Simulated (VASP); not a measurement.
# BP in VASP: single point with PBEsol+D4

Aim: the single point of BP with PBEsol+D4.

All numbers are computed with VASP 6.6.1; they aren't measurements. Logs are shortened: lines on timing, memory, paths and dates and some standing lists are left out, and cuts for length are marked.

## (1) The cell of the first run

The cell holds a slab with vacuum, 2 atoms: a = 3.160 Å, b = 3.160 Å, c = 21.320 Å, α = 90.00°, β = 90.00°, γ = 120.00°.

## (2) Single point, PBEsol+D4

INCAR reads:

```
  PREC = Accurate
  ENCUT = 420
  EDIFF = 1E-6
  ISMEAR = 0
  SIGMA = 0.04
  LREAL = F
  LASPH = T
  NELM = 120
  ALGO = Normal
  ISIF = 2
  LWAVE = F
  LCHARG = F
  LDIPOL = T
  IDIPOL = 3
  DIPOL = 0.5 0.5 0.654
  GGA = PS
  IVDW = 13
  NBANDS = 11
  GGA_COMPAT = F
  NELMDL = -8
```

KPOINTS reads:

```
regular mesh
0
Gamma
  12 12 1
```

POSCAR reads:

```
BP
1.0
    3.1603592210      0.0000000000      0.0000000000
   -1.5801796105      2.7369513705      0.0000000000
    0.0000000000      0.0000000000     21.3200000000
B P
1 1
Direct
    0.3333333333      0.6666666667      0.6540250004
    0.6666666667      0.3333333333      0.6534570999
```

Potentials or basis: VASP PAW PBE potentials, release 64 (B, P).

Command:

```bash
$ cat potpaw_PBE.64/B/POTCAR potpaw_PBE.64/P/POTCAR > POTCAR
$ mpirun -np 1 vasp_std > vasp.out
```

OUTCAR:

```text
PREC = Accurate
   ENCUT = 420
   EDIFF = 1E-6
   ISMEAR = 0
   LREAL = F
   LASPH = T
   NELM = 120
   ISIF = 2
   GGA = PS
   IVDW = 13
   NELMDL = -8

 ion  position               nearest neighbor table
   1  0.333  0.667  0.654-   2 1.82   2 1.82   2 1.82
   2  0.667  0.333  0.653-   1 1.82   1 1.82   1 1.82

  LATTYP: Found a hexagonal cell.
 ALAT       =     3.1603592210
 C/A-ratio  =     6.7460685666

  Lattice vectors:

 A1 = (   3.1603592210,   0.0000000000,   0.0000000000)
 A2 = (  -1.5801796105,   2.7369513705,   0.0000000000)
 A3 = (   0.0000000000,   0.0000000000,  21.3200000000)

Analysis of symmetry for initial positions (statically):
=====================================================================
 Subroutine PRICEL returns:
 Original cell was already a primitive cell.

 Routine SETGRP: Setting up the symmetry group for a
 hexagonal supercell.

 Subroutine GETGRP returns: Found  6 space group operations
 (whereof  6 operations were pure point group operations)
 out of a pool of 24 trial point group operations.

The static configuration has the point symmetry C_3v.

Analysis of symmetry for dynamics (positions and initial velocities):
=====================================================================
 Subroutine PRICEL returns:
 Original cell was already a primitive cell.

 Routine SETGRP: Setting up the symmetry group for a
 hexagonal supercell.

 Subroutine GETGRP returns: Found  6 space group operations
 (whereof  6 operations were pure point group operations)
 out of a pool of 24 trial point group operations.

The dynamic configuration has the point symmetry C_3v.

 Subroutine INISYM returns: Found  6 space group operations
 (whereof  6 operations are pure point group operations),
 and found     1 'primitive' translations

----------------------------------------------------------------------------------------

                                     Primitive cell

  volume of cell :     184.4127

  direct lattice vectors                    reciprocal lattice vectors
     3.160359221  0.000000000  0.000000000     0.316419726  0.182685014  0.000000000
    -1.580179611  2.736951370  0.000000000     0.000000000  0.365370028  0.000000000
     0.000000000  0.000000000 21.320000000     0.000000000  0.000000000  0.046904315

  length of vectors
     3.160359221  3.160359221 21.320000000     0.365370028  0.365370028  0.046904315

  position of ions in fractional coordinates (direct lattice)
     0.333333333  0.666666667  0.654025000
     0.666666667  0.333333333  0.653457100

  ion indices of the primitive-cell ions
   primitive index   ion index
                 1           1
                 2           2

----------------------------------------------------------------------------------------

 KPOINTS: regular mesh

Automatic generation of k-mesh.
 Grid dimensions read from file:
 generate k-points for:   12   12    1

 Generating k-lattice:

  Cartesian coordinates                     Fractional coordinates (reciprocal lattice)
     0.026368311  0.015223751  0.000000000     0.083333333 -0.000000000  0.000000000
     0.000000000  0.030447502  0.000000000     0.000000000  0.083333333  0.000000000
     0.000000000  0.000000000  0.046904315     0.000000000  0.000000000  1.000000000

  Length of vectors
     0.030447502  0.030447502  0.046904315

  Shift w.r.t. Gamma in fractional coordinates (k-lattice)
     0.000000000  0.000000000  0.000000000

 Subroutine IBZKPT returns following result:
 ===========================================

 Found     19 irreducible k-points:

 Following reciprocal coordinates:
            Coordinates               Weight
  0.000000  0.000000  0.000000      1.000000
  0.083333  0.000000  0.000000      6.000000
  0.166667  0.000000  0.000000      6.000000
  0.250000 -0.000000  0.000000      6.000000
  0.333333  0.000000  0.000000      6.000000
  0.416667 -0.000000  0.000000      6.000000
[... 11 lines left out ...]
  0.333333  0.250000  0.000000     12.000000
  0.333333  0.333333  0.000000      2.000000
   k-points           NKPTS =     19   k-points in BZ     NKDIM =     19   number of bands    NBANDS=     11
   number of dos      NEDOS =    301   number of ions     NIONS =      2
   total plane-waves  NPLWV =  82944
   dimension x,y,z NGX =    24 NGY =   24 NGZ =  144
   dimension x,y,z NGXF=    48 NGYF=   48 NGZF=  288
   ions per type =               1   1
   NGX,Y,Z   is equivalent  to a cutoff of  12.62, 12.62, 11.23 a.u.
   NGXF,Y,Z  is equivalent  to a cutoff of  25.25, 25.25, 22.46 a.u.
 SYSTEM =  unknown system
   PREC   = accura    normal or accurate (medium, high low for compatibility)
   ISTART =      0    job   : 0-new  1-cont  2-samecut
   ICHARG =      2    charge: 1-file 2-atom 10-const
   ISPIN  =      1    spin polarized calculation?
   LNONCOLLINEAR =      F non collinear calculations
   LSORBIT =      F    spin-orbit coupling
   LASPH  =      T    aspherical Exc in radial PAW
   ENCUT  =  420.0 eV  30.87 Ry    5.56 a.u.   5.28  5.28 35.63*2*pi/ulx,y,z
   NELM   =    120;   NELMIN=  2; NELMDL= -8     # of ELM steps
   EDIFF  = 0.1E-05   stopping-criterion for ELM
   LREAL  =      F    real-space projection
   EDIFFG = 0.1E-04   stopping-criterion for IOM
   NSW    =      0    number of steps for IOM
   IBRION =     -1    ionic relax: 0-MD 1-quasi-New 2-CG
   NFREE  =      0    steps in history (QN), initial steepest desc. (CG)
   ISIF   =      2    stress and relaxation
   ISYM   =      2    0-nonsym 1-usesym 2-fastsym
   POTIM  = 0.5000    time-step for ionic-motion
   TEBEG  =    0.0;   TEEND  =   0.0 temperature during run
   PSTRESS=    0.0 pullay stress
   NELECT =       8.0000    total number of electrons
   NUPDOWN=      -1.0000    fix difference up-down
   EMIN   =  10.00;   EMAX   =-10.00  energy-range for DOS
   EFERMI =   0.00;   METHOD = LEGACY
   ISMEAR =     0;   SIGMA  =   0.04  broadening in eV -4-tet -1-fermi 0-gaus
   EFERMI_NEDOS =   21; number of points for ismear=-14 and -15
   IALGO  =     38    algorithm
   IMIX   =      4    mixing-type and parameters
     AMIX     =   0.40;   BMIX     =  1.00
     AMIX_MAG =   1.60;   BMIX_MAG =  1.00
  volume/ion in A,a.u.               =      92.21       622.24
  Fermi-wavevector in a.u.,A,eV,Ry     =   0.575230  1.087026  4.502020  0.330889
  Thomas-Fermi vector in A             =   1.617240
   LORBIT       =      0    0 simple, 1 ext, 2 COOP (PROOUT), +10 PAW based schemes
   GGA     = PS    functional components
   LHFCALC =     F    Hartree Fock is set to
   AEXX    =    0.0000 exact exchange contribution
   IVDW    =    13    specifies the selected vdW correction
   LEPSILON=     F    determine dielectric tensor
   LRPA    =     F    only Hartree local field effects (RPA)
 non-spin polarized calculation
 Gauss-broadening in eV      SIGMA  =   0.04
  energy-cutoff  :      420.00
  volume of cell :      184.41
 maximum number of plane-waves:      3627
 NGX is ok and might be reduce to    24
   NGX = 11   NGY = 11   NGZ = 71

 dipolmoment           0.000000      0.000000     -0.000000 electrons x Angstroem

 number of electron       8.0000001 magnetization

 dipolmoment           0.000000      0.000000      0.000377 electrons x Angstroem

 Free energy of the ion-electron system (eV)
  ---------------------------------------------------
  ext. energy  EPLUGINS =         0.00000000
  ---------------------------------------------------
  free energy    TOTEN  =       -12.69349608 eV

  energy without entropy =      -12.69349608  energy(sigma->0) =      -12.69349608

 E-fermi :  -3.3377     XC(G=0):  -2.0423

 val. band max:       -3.5596396851   @ k =   0.3333   0.3333   0.0000
 cond. band min:      -2.7315010556   @ k =   0.3333   0.3333   0.0000
 fundamental gap:      0.8281386295
 Fermi energy:        -3.3377096993

 k-point     1 :       0.0000    0.0000    0.0000
  band No.  band energies     occupation
      1     -17.4932      2.00000
      2      -7.9461      2.00000
      3      -5.1538      2.00000
      4      -5.1538      2.00000
      5       0.1904      0.00000
      6       1.2163      0.00000
      7       1.2163      0.00000
      8       1.3800      0.00000
      9       1.5803      0.00000
     10       2.4857      0.00000
     11       2.5079      0.00000

 k-point     2 :       0.0833    0.0000    0.0000
  band No.  band energies     occupation
      1     -17.3834      2.00000
      2      -7.8267      2.00000
      3      -5.6953      2.00000
      4      -5.3712      2.00000
      5       0.3120      0.00000
      6       1.0420      0.00000
      7       1.5167      0.00000
      8       1.6683      0.00000
      9       1.7230      0.00000
     10       2.6235      0.00000
     11       2.7712      0.00000

 k-point     3 :       0.1667    0.0000    0.0000
  band No.  band energies     occupation
      1     -17.0569      2.00000
      2      -7.4710      2.00000
      3      -6.9831      2.00000
      4      -5.8700      2.00000
      5       0.4863      0.00000
      6       0.8464      0.00000
      7       1.9241      0.00000
      8       2.1415      0.00000
      9       2.8661      0.00000
     10       3.0247      0.00000
     11       3.2432      0.00000
[... 197 lines left out ...]
 k-point    18 :       0.3333    0.2500    0.0000
  band No.  band energies     occupation
      1     -14.1458      2.00000
      2     -11.4838      2.00000
      3      -9.5957      2.00000
      4      -4.1042      2.00000
      5      -2.2361      0.00000
      6       3.0858      0.00000
      7       3.1197      0.00000
      8       4.6081      0.00000
      9       5.7830      0.00000
     10       6.5763      0.00000
     11       6.7300      0.00000

 k-point    19 :       0.3333    0.3333    0.0000
  band No.  band energies     occupation
      1     -13.8674      2.00000
      2     -11.5335      2.00000
      3     -10.0768      2.00000
      4      -3.5596      2.00000
      5      -2.7315      0.00000
      6       2.7101      0.00000
      7       3.9524      0.00000
      8       5.0106      0.00000
      9       6.3749      0.00000
     10       7.4038      0.00000
     11       7.5064      0.00000

------------------------ aborting loop because EDIFF is reached ----------------------------------------

 vacuum level on the upper side and lower side of the slab       (xc-potential included)        -0.124        -0.129

  DFT-D4 for vdW energy calculation

  Edisp (eV):   -0.14298

  FORCE on cell =-STRESS in cart. coord.  units (eV):
  Direction    XX          YY          ZZ          XY          YZ          ZX
  --------------------------------------------------------------------------------------
  -------------------------------------------------------------------------------------
  Total       1.21884     1.21884    -0.00517     0.00000     0.00000    -0.00000
  in kB      10.58930    10.58930    -0.04493     0.00000     0.00000    -0.00000
  external pressure =        7.04 kB  Pullay stress =        0.00 kB

 VOLUME and BASIS-vectors are now :
 -----------------------------------------------------------------------------
  energy-cutoff  :      420.00
  volume of cell :      184.41
      direct lattice vectors                 reciprocal lattice vectors
     3.160359221  0.000000000  0.000000000     0.316419726  0.182685014  0.000000000
    -1.580179611  2.736951370  0.000000000     0.000000000  0.365370028  0.000000000
     0.000000000  0.000000000 21.320000000     0.000000000  0.000000000  0.046904315

 POSITION                                       TOTAL-FORCE (eV/Angst)
 -----------------------------------------------------------------------------------
     -0.00000      1.82463     13.94381        -0.000000      0.000000     -0.029322
      1.58018      0.91232     13.93171         0.000000     -0.000000      0.029322
 -----------------------------------------------------------------------------------
    total drift:                               -0.000000      0.000000      0.000049

  FREE ENERGIE OF THE ION-ELECTRON SYSTEM (eV)
  ---------------------------------------------------
  free  energy   TOTEN  =       -12.8364730290 eV

  energy  without entropy=      -12.8364730290  energy(sigma->0) =      -12.83647303

 vacuum level on the upper side and lower side of the slab         1.397         1.389
```

Wall time 50 s (1 thread of Intel Xeon Platinum 8488C (Sapphire Rapids), shared host); peak memory 0.26 GiB.

What came out:

```yaml
Free_energy: -12.8365 eV
Largest_force: 0.029 eV/Å
Band_gap_on_the_k_mesh: 0.83 eV
Dispersion_energy_per_atom: -0.071 eV
```

Forces in eV/Å, atoms in the order of the input:
```
B    0.000  0.000 -0.029
P    0.000  0.000  0.029
```

Caveat: the PAW data sets were made with another functional, which shifts forces and pressure a little.
